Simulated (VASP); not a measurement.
A run of VASP 6.6.1:

File INCAR:

```
  PREC = Accurate
  ENCUT = 500
  EDIFF = 1E-6
  ISMEAR = 0
  SIGMA = 0.02
  LREAL = False
  LASPH = True
  NELM = 120
  ALGO = Normal
  ISIF = 2
  LWAVE = False
  LCHARG = False
  GGA = PS
  NBANDS = 26
  GGA_COMPAT = False
```

The input KPOINTS:

```
regular mesh
0
Gamma
  8 6 6
```

File POSCAR:

```
CdS
1.0
    3.9962471574      0.0000000000      0.0000000000
    0.0000000000      5.6515469315      0.0000000000
    0.0000000000      0.0000000000      4.2504357123
Cd S
2 2
Direct
    0.0000000000     -0.0075992263      0.0000058500
    0.5000000000      0.4924007737      0.5000058500
    0.5000000000      0.2575992263      0.0000058500
    0.0000000000      0.7575992263      0.5000058500
```

Potentials or basis: VASP PAW PBE potentials, release 64 (Cd, S).

Run with:

```bash
$ cat potpaw_PBE.64/Cd/POTCAR potpaw_PBE.64/S/POTCAR > POTCAR
$ mpirun -np 1 vasp_std > vasp.out
```

Hardware: 1 thread of Intel Xeon 8259CL, on a shared host.

Problem. Estimate the wall time of this run.

Solution. Run time: 4 min on 1 thread of Intel Xeon 8259CL (shared host), peak memory 0.29 GiB. Counts: scf iterations 14, k points 80.
